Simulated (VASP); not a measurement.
A run of VASP 6.6.1:

File POSCAR:

```
MgO
1.0
    0.0000000000      2.0504892366      2.0504892366
    2.0504892366      0.0000000000      2.0504892366
    2.0504892366      2.0504892366      0.0000000000
Mg O
1 1
Direct
    0.0000000000      0.0000000000      0.0000000000
    0.5000000000      0.5000000000      0.5000000000
```

The input INCAR.step1:

```
PREC = Accurate
ENCUT = 660
ISMEAR = 0
SIGMA = 0.02
LREAL = False
LASPH = True
NELM = 120
NBANDS = 11
GGA = PE
ALGO = Normal
EDIFF = 1E-5
LWAVE = True
LCHARG = False
GGA_COMPAT = False
```

The input INCAR.step2:

```
PREC = Accurate
ENCUT = 660
EDIFF = 1E-6
ISMEAR = 0
SIGMA = 0.02
LREAL = False
LASPH = True
NELM = 120
ALGO = Normal
ISIF = 2
LWAVE = False
LCHARG = False
METAGGA = R2SCAN
LMIXTAU = True
LUSE_VDW = True
IVDW_NL = 2
BPARAM = 11.95
CPARAM = 0.0093
NBANDS = 11
ISTART = 1
GGA_COMPAT = False
```

File KPOINTS:

```
Automatic mesh
0
Gamma
  10 10 10
```

Potentials or basis: VASP PAW PBE potentials, release 64 (Mg, O).

Command:

```console
$ cat potpaw_PBE.64/Mg/POTCAR potpaw_PBE.64/O/POTCAR > POTCAR
$ cp INCAR.step1 INCAR
$ mpirun -np 1 vasp_std > vasp.out
$ cp INCAR.step2 INCAR
$ mpirun -np 1 vasp_std > vasp.out
```

Hardware: 1 thread of Intel Xeon 8481C, on a shared host.

Task: Estimate the wall time of this run.

Result: Wall time 65 s on 1 thread of Intel Xeon 8481C, with other jobs on the host, peak memory 0.22 GiB. Counts: k points 47.
